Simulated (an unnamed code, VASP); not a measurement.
AlCu6 in VASP and in the unnamed code

INCAR

```
PREC = Accurate ; ENCUT = 600
EDIFF = 1E-7 ; ISMEAR = 0
SIGMA = 0.2 ; LREAL = False
LASPH = True ; NELM = 120
ALGO = Normal ; ISIF = 3
LWAVE = False ; LCHARG = False
GGA = PE ; IBRION = 2
NSW = 36 ; EDIFFG = -0.08
GGA_COMPAT = False ; NELMIN = 4
```

Contents of KPOINTS:

```
regular mesh
0
Gamma
  3 3 4
```

File POSCAR:

```
AlCu6
1.0
    5.4407582500      0.0000000000      0.0000000000
    0.0000000000      5.4407582500      0.0000000000
    0.0000000000      0.0000000000      3.8121963900
Al Cu
1 6
Direct
    0.0000000000      0.0000000000      0.5000000000
    0.7267242000      0.0000000000      0.0000000000
    0.2732758000      0.0000000000      0.0000000000
    0.0000000000      0.7267242000      0.0000000000
    0.0000000000      0.2732758000      0.0000000000
    0.5000000000      0.0000000000      0.5000000000
    0.0000000000      0.5000000000      0.5000000000
```

Input for the unnamed code:

```yaml
crystal:
  lattice:
    - [5.44075825, 0.0, 0.0]
    - [0.0, 5.44075825, 0.0]
    - [0.0, 0.0, 3.81219639]
  atoms:
    - { symbol: Al, position: [0.0, 0.0, 0.5] }
    - { symbol: Cu, position: [0.7267242, 0.0, 0.0] }
    - { symbol: Cu, position: [0.2732758, 0.0, 0.0] }
    - { symbol: Cu, position: [0.0, 0.7267242, 0.0] }
    - { symbol: Cu, position: [0.0, 0.2732758, 0.0] }
    - { symbol: Cu, position: [0.5, 0.0, 0.5] }
    - { symbol: Cu, position: [0.0, 0.5, 0.5] }
basis:
  ecutwfc: 420
kpoints:
  mp_grid: { grid: [3, 3, 4] }
hamiltonian:
  xc: pbe
scf:
  occupations: { method: gaussian, width: 0.2 }
  lower_state_search: "off"
output:
  forces: true
  stress: true
  eigenvalues: true
relax:
  adjacent_minimum: "off"
  f_tol: 0.08
  max_steps: 16
  cell: { stress_tol: 0.8 }
```

Alike in both runs: task relaxation of cell and atoms; functional PBE; k mesh 3 × 3 × 4; occupations gaussian, width 0.2 eV; no spin polarisation.

|  | VASP | unnamed code |
| --- | --- | --- |
| version | VASP 6.6.1 | unnamed code |
| potentials or method | VASP PAW PBE potentials, release 64 (Al, Cu), cutoff 600 eV | scalar-relativistic, plane waves, PAW |
| valence electrons in the cell | 69 | 117 |

The unnamed code gave:

| Item | Value |
| --- | --- |
| gap on the k mesh at the Fermi level, each at its own relaxed structure (eV) | none |
| relaxed volume (Å³/atom) | 19.41 |
| relaxed length of the cell vector where the two differ most in proportion (Å) | 5.744 |

Question: Estimate VASP's values.

Answer: gap on the k mesh at the Fermi level, each at its own relaxed structure (eV): none; relaxed volume (Å³/atom): 19.63; relaxed length of the cell vector where the two differ most in proportion (Å): 5.766.

A gap of «none» marks a metal or a gap that the smearing closes. VASP's potentials hold 69 valence electrons a cell and the unnamed code's 117, so a difference there can come from the potentials and not from the codes.

The k mesh is coarse, so the values compare programs but aren't converged. Noted on VASP's run: the volume moved by over 15 %.

How long it took:

|  | VASP | unnamed code |
| --- | --- | --- |
| wall time | not given | 20 s |
| run on | 1 core | 1 thread |
| processor | Intel Xeon 8259CL | Intel Xeon 6975P-C (Granite Rapids) |
| launch command | `mpirun -np 1 vasp_std > vasp.out` | `dft run input.yaml --threads 1 --pin off --max-ram 2560MiB --backend cpu --events-out ev --progress --plain --runs-dir out` |

Each run was timed once on a host shared with other jobs, which can slow it. The unnamed code's time covers its whole relaxation, of 6 steps. The unnamed code was a development build. These times show the scale of the cost.
